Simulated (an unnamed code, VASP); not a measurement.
One calculation of Ir, two programs

File INCAR:

```
SYSTEM = Ir
PREC     = Accurate       ! precision mode
ENCUT    = 500            ! plane-wave cutoff, eV
EDIFF    = 1E-6           ! SCF threshold, eV
ISMEAR   = -1             ! smearing method
SIGMA    = 0.05           ! smearing width, eV
LREAL    = .FALSE.        ! projectors in reciprocal space
LASPH    = .TRUE.         ! aspherical terms in the spheres
NELM     = 120            ! most SCF steps
ALGO     = Normal         ! electronic algorithm
ISIF     = 2              ! what is computed and relaxed
LWAVE    = .FALSE.        ! write WAVECAR
LCHARG   = .FALSE.        ! write CHGCAR
GGA      = PE             ! functional
NBANDS   = 16             ! bands
GGA_COMPAT= .FALSE.
```

KPOINTS

```
Automatic mesh
0
G
  11 11 6
  0 0 0
```

The input POSCAR:

```
Ir
1.0
    2.7793113813      0.0000000000      0.0000000000
   -1.3896556906      2.4069542612      0.0000000000
    0.0000000000      0.0000000000      4.3730442000
Ir
2
Direct
    0.3333333333      0.6666666667      0.2500000000
    0.6666666667      0.3333333333      0.7500000000
```

Contents of input.yaml:

```yaml
crystal:
  lattice:
    - [2.7793113813, 0.0, 0.0]
    - [-1.3896556906, 2.4069542612, 0.0]
    - [0.0, 0.0, 4.3730442]
  atoms:
    - { symbol: Ir, position: [0.3333333333, 0.6666666667, 0.25] }
    - { symbol: Ir, position: [0.6666666667, 0.3333333333, 0.75] }
kpoints:
  mp_grid: { grid: [11, 11, 6] }
  band_path:
    path:
      - [0.0, 0.0, 0.0]
      - [0.5, 0.0, 0.0]
      - [0.3333333333, 0.3333333333, 0.0]
      - [0.0, 0.0, 0.0]
      - [0.0, 0.0, 0.5]
      - [0.5, 0.0, 0.5]
      - [0.3333333333, 0.3333333333, 0.5]
      - [0.0, 0.0, 0.5]
    npoints: 6
scf:
  occupations: { method: fermi_dirac, width: 0.05 }
hamiltonian:
  xc: pbe
  pseudopotentials: { kind: all_electron, lapw: { basis_error: 0.001 } }
output:
  forces: true
  stress: true
  eigenvalues: true
```

Change from the starting cell: strain_z_fixed_volume = -0.02.

Alike in both runs: functional PBE; k mesh 11 × 11 × 6; occupations fermi-dirac, width 0.05 eV; no spin polarisation.

|  | VASP | unnamed code |
| --- | --- | --- |
| version | VASP 6.6.1 | unnamed code |
| potentials or method | VASP PAW PBE potentials, release 64 (Ir), cutoff 500 eV | all-electron LAPW, scalar-relativistic |
| task | single point | band structure |

|  | VASP | unnamed code | unnamed code less VASP |
| --- | --- | --- | --- |
| gap on the k mesh at the Fermi level (eV) | none | none | - |
| pressure (GPa) | -0.3 | -0.8 | -0.50 |
| traceless stress, the component that is largest in VASP (GPa) | 6.02 | 5.99 | -0.036 |

A gap of «none» marks a metal or a gap that the smearing closes. The unnamed code ran all-electron here, and VASP with PAW potentials.

Spin-orbit coupling is off throughout.

Time and hardware:

- unnamed code: 23 s of wall time on 1 thread of an Intel Xeon 6975P-C (Granite Rapids), started by `dft run input.yaml --threads 1 --pin off --max-ram 3072MiB --backend cpu --events-out ev --progress --plain --runs-dir out`.

Each time is that of a single run on a host shared with other jobs, which can slow it. A run may also have computed things that aren't shown. The unnamed code was a development build.
